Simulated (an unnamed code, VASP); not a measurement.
CdO: VASP beside the unnamed code

```
Cd O
1.0
     0.00000    2.32923    2.32923
     2.32923    0.00000    2.32923
     2.32923    2.32923    0.00000
Cd O
1 1
Cartesian
  0.0000 0.0000 0.0000
  2.3292 2.3292 2.3292
```

Alike in both runs: task single point; functional r2SCAN; k mesh 8 × 8 × 8; occupations fermi-dirac, width 0.02 eV; no spin polarisation.

|  | VASP | unnamed code |
| --- | --- | --- |
| version | VASP 6.6.1 | unnamed code |
| potentials or method | VASP PAW PBE potentials, release 64 (Cd_sv_GW, O) | plane waves, PAW |
| plane-wave cutoff (eV) | 770 | 500 |
| valence electrons in the cell | 26 | 26 |

```tsv
	VASP	unnamed code	unnamed code less VASP
pressure (GPa)	4.4	4.8	+0.40
```

VASP's potentials were made for PBE, not for r2SCAN.

Time and hardware:

- unnamed code: 1.3 s of wall time on 2 threads of an Arm Neoverse V1, started by `dft run input.yaml --threads 2 --pin off --max-ram 2764MiB --backend cpu --events-out ev --progress --plain --runs-dir out`.

Each run was timed once on a host shared with other jobs, which can slow it. A time includes anything else that the run computed. The unnamed code was a development build. These times show the scale of the cost.
